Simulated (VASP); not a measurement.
Input of a VASP 6.6.1 run:

File INCAR:

```
  PREC = Accurate
  ENCUT = 600
  EDIFF = 1E-6
  ISMEAR = 0
  SIGMA = 0.15
  LREAL = False
  LASPH = True
  NELM = 120
  ALGO = Normal
  ISIF = 2
  LWAVE = False
  LCHARG = False
  GGA = PE
  NBANDS = 25
  GGA_COMPAT = False
```

Contents of KPOINTS:

```
Automatic mesh
0
Gamma
  4 4 4
```

Contents of POSCAR:

```
SrZrO2
1.0
    1.8568068239      1.0720279175      6.5869377196
   -1.8568068239      1.0720279175      6.5869377196
    0.0000000000     -2.1440558414      6.5869377186
Sr Zr O
1 1 2
Direct
    0.5000000000      0.5000000000      0.5000000000
    0.0000000000      0.0000000000      0.0000000000
    0.1000948326      0.1000948326      0.1000948326
    0.8999051674      0.8999051674      0.8999051674
```

Potentials or basis: VASP PAW PBE potentials, release 64 (Sr_sv, Zr_sv, O).

Run with:

```bash
$ cat potpaw_PBE.64/Sr_sv/POTCAR potpaw_PBE.64/Zr_sv/POTCAR potpaw_PBE.64/O/POTCAR > POTCAR
$ mpirun -np 1 vasp_std > vasp.out
```

(1) Predict the band gap on the k mesh.

(2) Estimate the largest force.

(3) Predict the pressure.

## Answers

(1) 0.05 eV.

(2) 0.035 eV/Å.

(3) 0.5 GPa.

Caveat: the k points lie up to 0.49 Å⁻¹ apart.

Cost: the PBE single point behind this (4 atoms in its input) took 2.5 min of wall time on one MPI rank of Intel Xeon (Emerald Rapids). The host was shared with other jobs.
